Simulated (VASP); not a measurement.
# Cu (Pm-3n) in VASP: further runs

Runs on Cu. Level: BLYP. Tasks: single point, relaxation of cell and atoms.

Program: VASP 6.6.1. These are calculated values, not measurements. Logs are shortened: lines on timing, memory, paths and dates and some standing lists are left out, and cuts for length are marked.

## (1) The cell of the first run

It takes space group Pm-3n (No. 223, cubic). The conventional cell has a = 4.709 Å, b = 4.709 Å, c = 4.709 Å, α = 90.00°, β = 90.00°, γ = 90.00°. Cu (site symmetry m-3) has 12 Cu at 2.63 Å within 3.5 Å. Within 3.1 Å of Cu (site symmetry -4m2) lie 14 Cu at 2.35 to 2.88 Å.

## (2) Single point, BLYP

INCAR

```
SYSTEM = Cu
PREC = Accurate ; ENCUT = 520
EDIFF = 1E-6 ; ISMEAR = -1
SIGMA = 0.1 ; LREAL = .FALSE.
LASPH = .TRUE. ; NELM = 80
ALGO = Normal ; ISIF = 2
LWAVE = .FALSE. ; LCHARG = .TRUE.
GGA = B5 ; ALDAX = 1.0
AGGAX = 1.0 ; AGGAC = 1.0
ALDAC = 0.0 ; LELF = .TRUE.
LVHAR = .TRUE. ; NBANDS = 54
```

KPOINTS

```
regular mesh
0
G
  6 6 6
  0 0 0
```

POSCAR

```
Cu
1.0
    4.7090859419      0.0000000000      0.0000000000
    0.0000000000      4.7090859419      0.0000000000
    0.0000000000      0.0000000000      4.7090859419
Cu
8
Direct
    1.0000000000      1.0000000000      1.0000000000
    0.5000000000      0.5000000000      0.5000000000
    0.2500000000      0.0000000000      0.5000000000
    0.7500000000      0.0000000000      0.5000000000
    0.5000000000      0.2500000000      0.0000000000
    0.5000000000      0.7500000000      0.0000000000
    1.0000000000      0.5000000000      0.2500000000
    1.0000000000      0.5000000000      0.7500000000
```

Potentials or basis: VASP PAW PBE potentials, release 64 (Cu).

On the command line:

```sh
$ cat potpaw_PBE.64/Cu/POTCAR > POTCAR
$ mpirun -np 1 vasp_std > vasp.out
```

OUTCAR:

```text
SYSTEM = Cu
   PREC = Accurate
   ENCUT = 520
   EDIFF = 1E-6
   ISMEAR = -1
   LREAL = .FALSE.
   LASPH = .TRUE.
   NELM = 80
   ISIF = 2
   GGA = B5

 ion  position               nearest neighbor table
   1  0.000  0.000  0.000-   3 2.63   4 2.63   5 2.63   6 2.63   7 2.63   8 2.63   3 2.63   4 2.63
                             7 2.63   8 2.63   5 2.63   6 2.63
   2  0.500  0.500  0.500-   3 2.63   4 2.63   5 2.63   6 2.63   7 2.63   8 2.63   5 2.63   6 2.63
                             3 2.63   4 2.63   7 2.63   8 2.63
   3  0.250  0.000  0.500-   4 2.35   4 2.35   1 2.63   1 2.63   2 2.63   2 2.63
   4  0.750  0.000  0.500-   3 2.35   3 2.35   1 2.63   1 2.63   2 2.63   2 2.63
   5  0.500  0.250  0.000-   6 2.35   6 2.35   1 2.63   2 2.63   2 2.63   1 2.63
   6  0.500  0.750  0.000-   5 2.35   5 2.35   1 2.63   2 2.63   2 2.63   1 2.63
   7  0.000  0.500  0.250-   8 2.35   8 2.35   1 2.63   2 2.63   1 2.63   2 2.63
   8  0.000  0.500  0.750-   7 2.35   7 2.35   1 2.63   2 2.63   1 2.63   2 2.63

  LATTYP: Found a simple cubic cell.
 ALAT       =     4.7090859419

  Lattice vectors:

 A1 = (   4.7090859419,   0.0000000000,   0.0000000000)
 A2 = (   0.0000000000,   4.7090859419,   0.0000000000)
 A3 = (   0.0000000000,   0.0000000000,   4.7090859419)

Analysis of symmetry for initial positions (statically):
=====================================================================
 Subroutine PRICEL returns:
 Original cell was already a primitive cell.

 Routine SETGRP: Setting up the symmetry group for a
 simple cubic supercell.

 Subroutine GETGRP returns: Found 48 space group operations
 (whereof 24 operations were pure point group operations)
 out of a pool of 48 trial point group operations.

The static configuration has the point symmetry T_h .
 The point group associated with its full space group is O_h .

Analysis of symmetry for dynamics (positions and initial velocities):
=====================================================================
 Subroutine PRICEL returns:
 Original cell was already a primitive cell.

 Routine SETGRP: Setting up the symmetry group for a
 simple cubic supercell.

 Subroutine GETGRP returns: Found 48 space group operations
 (whereof 24 operations were pure point group operations)
 out of a pool of 48 trial point group operations.

The dynamic configuration has the point symmetry T_h .
 The point group associated with its full space group is O_h .

 Subroutine INISYM returns: Found 48 space group operations
 (whereof 24 operations are pure point group operations),
 and found     1 'primitive' translations

----------------------------------------------------------------------------------------

                                     Primitive cell

  volume of cell :     104.4263

  direct lattice vectors                    reciprocal lattice vectors
     4.709085942  0.000000000  0.000000000     0.212355436  0.000000000  0.000000000
     0.000000000  4.709085942  0.000000000     0.000000000  0.212355436  0.000000000
     0.000000000  0.000000000  4.709085942     0.000000000  0.000000000  0.212355436

  length of vectors
     4.709085942  4.709085942  4.709085942     0.212355436  0.212355436  0.212355436

  position of ions in fractional coordinates (direct lattice)
     0.000000000  0.000000000  0.000000000
     0.500000000  0.500000000  0.500000000
     0.250000000  0.000000000  0.500000000
     0.750000000  0.000000000  0.500000000
     0.500000000  0.250000000  0.000000000
     0.500000000  0.750000000  0.000000000
     0.000000000  0.500000000  0.250000000
     0.000000000  0.500000000  0.750000000

  ion indices of the primitive-cell ions
   primitive index   ion index
                 1           1
                 2           2
                 3           3
                 4           4
                 5           5
                 6           6
                 7           7
                 8           8

----------------------------------------------------------------------------------------

 KPOINTS: regular mesh

Automatic generation of k-mesh.
 Grid dimensions read from file:
 generate k-points for:    6    6    6

 Generating k-lattice:

  Cartesian coordinates                     Fractional coordinates (reciprocal lattice)
     0.035392573  0.000000000  0.000000000     0.166666667  0.000000000  0.000000000
     0.000000000  0.035392573  0.000000000     0.000000000  0.166666667  0.000000000
     0.000000000  0.000000000  0.035392573     0.000000000  0.000000000  0.166666667

  Length of vectors
     0.035392573  0.035392573  0.035392573

  Shift w.r.t. Gamma in fractional coordinates (k-lattice)
     0.000000000  0.000000000  0.000000000

 Subroutine IBZKPT returns following result:
 ===========================================

 Found     20 irreducible k-points:

 Following reciprocal coordinates:
            Coordinates               Weight
  0.000000  0.000000  0.000000      1.000000
  0.166667  0.000000  0.000000      6.000000
  0.333333  0.000000  0.000000      6.000000
  0.500000  0.000000  0.000000      3.000000
  0.166667  0.166667  0.000000     12.000000
  0.333333  0.166667  0.000000     24.000000
[... 12 lines left out ...]
  0.500000  0.500000  0.333333      6.000000
  0.500000  0.500000  0.500000      1.000000
   k-points           NKPTS =     20   k-points in BZ     NKDIM =     20   number of bands    NBANDS=     54
   number of dos      NEDOS =    301   number of ions     NIONS =      8
   total plane-waves  NPLWV =  46656
   dimension x,y,z NGX =    36 NGY =   36 NGZ =   36
   dimension x,y,z NGXF=    72 NGYF=   72 NGZF=   72
   ions per type =               8
   NGX,Y,Z   is equivalent  to a cutoff of  12.71, 12.71, 12.71 a.u.
   NGXF,Y,Z  is equivalent  to a cutoff of  25.42, 25.42, 25.42 a.u.
 SYSTEM =  Cu
   PREC   = accura    normal or accurate (medium, high low for compatibility)
   ISTART =      0    job   : 0-new  1-cont  2-samecut
   ICHARG =      2    charge: 1-file 2-atom 10-const
   ISPIN  =      1    spin polarized calculation?
   LNONCOLLINEAR =      F non collinear calculations
   LSORBIT =      F    spin-orbit coupling
   LASPH  =      T    aspherical Exc in radial PAW
   ENCUT  =  520.0 eV  38.22 Ry    6.18 a.u.   8.76  8.76  8.76*2*pi/ulx,y,z
   NELM   =     80;   NELMIN=  2; NELMDL= -5     # of ELM steps
   EDIFF  = 0.1E-05   stopping-criterion for ELM
   LREAL  =      F    real-space projection
   EDIFFG = 0.1E-04   stopping-criterion for IOM
   NSW    =      0    number of steps for IOM
   IBRION =     -1    ionic relax: 0-MD 1-quasi-New 2-CG
   NFREE  =      0    steps in history (QN), initial steepest desc. (CG)
   ISIF   =      2    stress and relaxation
   ISYM   =      2    0-nonsym 1-usesym 2-fastsym
   POTIM  = 0.5000    time-step for ionic-motion
   TEBEG  =    0.0;   TEEND  =   0.0 temperature during run
   PSTRESS=    0.0 pullay stress
   NELECT =      88.0000    total number of electrons
   NUPDOWN=      -1.0000    fix difference up-down
   EMIN   =  10.00;   EMAX   =-10.00  energy-range for DOS
   EFERMI =   0.00;   METHOD = LEGACY
   ISMEAR =    -1;   SIGMA  =   0.10  broadening in eV -4-tet -1-fermi 0-gaus
   EFERMI_NEDOS =   21; number of points for ismear=-14 and -15
   IALGO  =     38    algorithm
   IMIX   =      4    mixing-type and parameters
     AMIX     =   0.40;   BMIX     =  1.00
     AMIX_MAG =   1.60;   BMIX_MAG =  1.00
  volume/ion in A,a.u.               =      13.05        88.09
  Fermi-wavevector in a.u.,A,eV,Ry     =   1.546319  2.922119 32.532926  2.391103
  Thomas-Fermi vector in A             =   2.651572
   LORBIT       =      0    0 simple, 1 ext, 2 COOP (PROOUT), +10 PAW based schemes
   GGA     = B5    functional components
   LHFCALC =     F    Hartree Fock is set to
   AEXX    =    0.0000 exact exchange contribution
   IVDW    =     0    specifies the selected vdW correction
   LEPSILON=     F    determine dielectric tensor
   LRPA    =     F    only Hartree local field effects (RPA)
 non-spin polarized calculation
  energy-cutoff  :      520.00
  volume of cell :      104.43
 maximum number of plane-waves:      2832
 NGX is ok and might be reduce to    36

 number of electron      88.0000168 magnetization

 Free energy of the ion-electron system (eV)
  ---------------------------------------------------
  ext. energy  EPLUGINS =         0.00000000
  ---------------------------------------------------
  free energy    TOTEN  =       -23.23649907 eV

  energy without entropy =      -23.14225583  energy(sigma->0) =      -23.18937745

 E-fermi :   6.9453     XC(G=0): -11.5850

 val. band max:        6.9438740852   @ k =   0.5000   0.5000   0.3333
 cond. band min:       7.0039343749   @ k =   0.5000   0.5000   0.3333
 fundamental gap:      0.0600602897
 Fermi energy:         6.9452987236

 k-point     1 :       0.0000    0.0000    0.0000
  band No.  band energies     occupation
      1      -1.6549      2.00000
      2       2.1476      2.00000
      3       2.1476      2.00000
      4       2.6056      2.00000
      5       3.0747      2.00000
      6       3.0747      2.00000
[... 46 lines left out ...]
     53      14.3761      0.00000
     54      14.3761      0.00000

 k-point     2 :       0.1667    0.0000    0.0000
  band No.  band energies     occupation
      1      -1.4575      2.00000
      2       1.9602      2.00000
      3       2.2564      2.00000
      4       2.4373      2.00000
      5       3.0487      2.00000
      6       3.0487      2.00000
[... 46 lines left out ...]
     53      14.2956      0.00000
     54      14.2956      0.00000
[... 967 lines left out ...]
     53      17.8279      0.00000
     54      17.9121      0.00000

 k-point    20 :       0.5000    0.5000    0.5000
  band No.  band energies     occupation
      1       2.4271      2.00000
      2       2.4271      2.00000
      3       2.4271      2.00000
      4       2.4271      2.00000
      5       2.4271      2.00000
      6       2.4271      2.00000
[... 46 lines left out ...]
     53      18.5733      0.00000
     54      18.5795      0.00000

------------------------ aborting loop because EDIFF is reached ----------------------------------------

  FORCE on cell =-STRESS in cart. coord.  units (eV):
  Direction    XX          YY          ZZ          XY          YZ          ZX
  --------------------------------------------------------------------------------------
  -------------------------------------------------------------------------------------
  Total        0.3728513      0.3728513      0.3728513      0.0000000      0.0000000      0.0000000
  in kB        5.7205321      5.7205321      5.7205321      0.0000000      0.0000000      0.0000000
  external PRESSURE =       5.7205321 kB  Pullay stress =       0.0000000 kB

 VOLUME and BASIS-vectors are now :
 -----------------------------------------------------------------------------
  energy-cutoff  :      520.00
  volume of cell :      104.43
      direct lattice vectors                 reciprocal lattice vectors
     4.709085942  0.000000000  0.000000000     0.212355436  0.000000000  0.000000000
     0.000000000  4.709085942  0.000000000     0.000000000  0.212355436  0.000000000
     0.000000000  0.000000000  4.709085942     0.000000000  0.000000000  0.212355436

 POSITION                                       TOTAL-FORCE (eV/Angst)
 -----------------------------------------------------------------------------------
      0.00000      0.00000      0.00000         0.000000     -0.000000     -0.000000
      2.35454      2.35454      2.35454         0.000000     -0.000000     -0.000000
      1.17727      0.00000      2.35454        -0.000000     -0.000000      0.000000
      3.53181      0.00000      2.35454         0.000000      0.000000      0.000000
      2.35454      1.17727      0.00000         0.000000     -0.000000     -0.000000
      2.35454      3.53181      0.00000        -0.000000      0.000000      0.000000
      0.00000      2.35454      1.17727        -0.000000      0.000000     -0.000000
      0.00000      2.35454      3.53181         0.000000     -0.000000      0.000000
 -----------------------------------------------------------------------------------
    total drift:                                0.000000      0.000000     -0.000000

  FREE ENERGIE OF THE ION-ELECTRON SYSTEM (eV)
  ---------------------------------------------------
  free  energy   TOTEN  =       -23.2364990701 eV

  energy  without entropy=      -23.1422558273  energy(sigma->0) =      -23.18937745
```

Wall time 2.1 min (1 thread of Intel Xeon Platinum 8488C (Sapphire Rapids), shared host); peak memory 0.23 GiB.

Results:

| Quantity | Value |
| --- | --- |
| Free energy | -23.2365 eV |
| Pressure | 0.6 GPa |
| Band gap on the k mesh | zero (bands 44 and 45 overlap by 1.94 eV) |

Levels at points of the mesh, in eV from the Fermi level:
```csv
k point,band 40,band 41,band 42,band 43,band 44,band 45,band 46,band 47,band 48,band 49
"(0.00, 0.00, 0.00)",-1.67,-1.67,-0.08,-0.08,-0.08,0.91,0.91,1.01,5.87,5.87
"(0.50, 0.00, 0.00)",-1.68,-1.47,-1.47,0.90,0.90,1.01,1.01,2.67,2.67,2.80
"(0.50, 0.50, 0.00)",-1.75,-1.68,-1.55,-1.55,-1.42,1.29,2.70,2.70,3.05,4.10
"(0.50, 0.50, 0.50)",-1.84,-1.04,-1.04,-1.04,-1.04,-1.04,-1.04,-0.82,-0.82,11.63
```

Caveat: the PAW data sets were made with another functional, which shifts forces and pressure a little.

(Part 1 of 2 ends here.)

The gap in the log of VASP goes by the Fermi energy; the results here count the filled bands.